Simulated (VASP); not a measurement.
Runs of VASP 6.6.1 on CaO. The structure is that of space group Fm-3m (No. 225), or close to it. The cells are those of the table. 

```tsv
task	cell	k mesh	gap on the mesh (eV)	pressure (GPa)
single point	a = 3.208 Å, angles 60.0°, 2 atoms	14 × 14 × 14	3.50	31.1
single point	a = 3.126 Å, angles 60.0°, 2 atoms	10 × 10 × 10	3.38	51.6
relaxation of cell and atoms	relaxed to 50 GPa from a = 3.126 Å, angles 60.0°, 2 atoms	10 × 10 × 10	3.39	50.0
single point	a = 2.991 Å, angles 60.0°, 2 atoms	14 × 14 × 14	(a)	102.6
single point	a = 3.126 Å, angles 60.0°, 2 atoms	14 × 14 × 14	3.38	51.6
single point	a = 3.312 Å, angles 60.0°, 2 atoms	14 × 14 × 14	3.60	(c)
single point	a = 3.126 Å, angles 60.0°, 2 atoms	8 × 8 × 8	3.38	51.6
single point	a = 3.050 Å, angles 60.0°, 2 atoms	14 × 14 × 14	(b)	77.1
```

Alike in all rows: level PBE; potentials or basis VASP PAW PBE potentials, release 64 (Ca_sv, O); no spin polarisation; cutoff (eV) 600; smearing gaussian 0.02 eV.

Problem. Estimate the missing entries.

Solution. (a) 3.07; (b) 3.23; (c) 12.7.

Caveats: the cell stands under pressure (at least some runs); the cell is relaxed towards a set pressure, so the run minimises the enthalpy, not the energy (at least some runs).

A k mesh can miss the band edges.

Wall times with 2 atoms in the input: PBE single point (7 runs), 14 to 62 s each; PBE cell relaxation, 56 s. They ran on one MPI rank of Intel Xeon (Emerald Rapids) or Intel Xeon 8481C. Launch command: `mpirun -np 1 vasp_std > vasp.out`. This isn't a like-for-like benchmark. The hosts were shared, so the times are rough.
